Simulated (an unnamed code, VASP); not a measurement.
## One calculation of O, two programs

INCAR

```
ALGO = Normal ; EDIFF = 1E-6
ENCUT = 520 ; GGA = PS
ISIF = 2 ; ISMEAR = -1
LASPH = T ; LCHARG = F
LREAL = F ; LWAVE = F
NBANDS = 20 ; NELM = 100
PREC = Accurate ; SIGMA = 0.03
```

The input KPOINTS:

```
k-points
0
Gamma
  13 13 5
```

File POSCAR:

```
O
1.0
    2.5353895460      0.0000000000      0.0000000000
   -1.2676947730      2.1957117553      0.0000000000
    0.0000000000      0.0000000000      6.5750000000
O
4
Direct
    0.3333333333      0.6666666667      0.1610000000
    0.6666666667      0.3333333333      0.6610000000
    0.3333333333      0.6666666667      0.3390000000
    0.6666666667      0.3333333333      0.8390000000
```

Input for the unnamed code:

```yaml
crystal:
  lattice:
    - [2.535389546, 0.0, 0.0]
    - [-1.267694773, 2.1957117553, 0.0]
    - [0.0, 0.0, 6.575]
  atoms:
    - { symbol: O, position: [0.3333333333, 0.6666666667, 0.161] }
    - { symbol: O, position: [0.6666666667, 0.3333333333, 0.661] }
    - { symbol: O, position: [0.3333333333, 0.6666666667, 0.339] }
    - { symbol: O, position: [0.6666666667, 0.3333333333, 0.839] }
kpoints:
  mp_grid: { grid: [13, 13, 5] }
  band_path:
    path:
      - [0.0, 0.0, 0.0]
      - [0.5, 0.0, 0.0]
      - [0.3333333333, 0.3333333333, 0.0]
      - [0.0, 0.0, 0.0]
      - [0.0, 0.0, 0.5]
      - [0.5, 0.0, 0.5]
      - [0.3333333333, 0.3333333333, 0.5]
      - [0.0, 0.0, 0.5]
      - [0.5, 0.0, 0.5]
    npoints: 5
scf:
  occupations: { method: fermi_dirac, width: 0.03 }
hamiltonian:
  xc: pbesol
  pseudopotentials: { kind: all_electron, lapw: { basis_error: 0.001 } }
output:
  forces: true
  stress: true
  eigenvalues: true
```

Change from the starting cell: equal xx and yy strain of -1 %.

Alike in both runs: task single point; functional PBEsol; k mesh 13 × 13 × 5; occupations fermi-dirac, width 0.03 eV; no spin polarisation.

```csv
,VASP,unnamed code
version,VASP 6.6.1,unnamed code
potentials or method,"VASP PAW PBE potentials, release 64 (O), cutoff 520 eV","all-electron LAPW, scalar-relativistic"
```

```csv
,VASP,unnamed code,unnamed code less VASP
pressure (GPa),18.1,12.3,-5.76
"traceless stress, the component that is largest in VASP (GPa)",45.23,32.75,-12.483
rms of the force components (eV/Å),2.648,1.575,-1.0727
```

VASP's potentials were made for PBE, not for PBEsol. Atom by atom the forces differ by 1.073 eV/Å (rms over components). The unnamed code ran all-electron here, and VASP with PAW potentials.

Noted on VASP's run: the standard files for N, O and F lose accuracy on very short bonds; spin is off for a triplet molecule.

How long it took:

- unnamed code: 21 s of wall time on 1 thread of an AMD EPYC 9R45 (Zen 5), started by `dft run input.yaml --threads 1 --pin off --max-ram 4096MiB --backend cpu --events-out ev --progress --plain --runs-dir out`.

Each time is that of a single run on a host shared with other jobs, which can slow it. A run may also have computed things that aren't shown. The unnamed code was a development build.
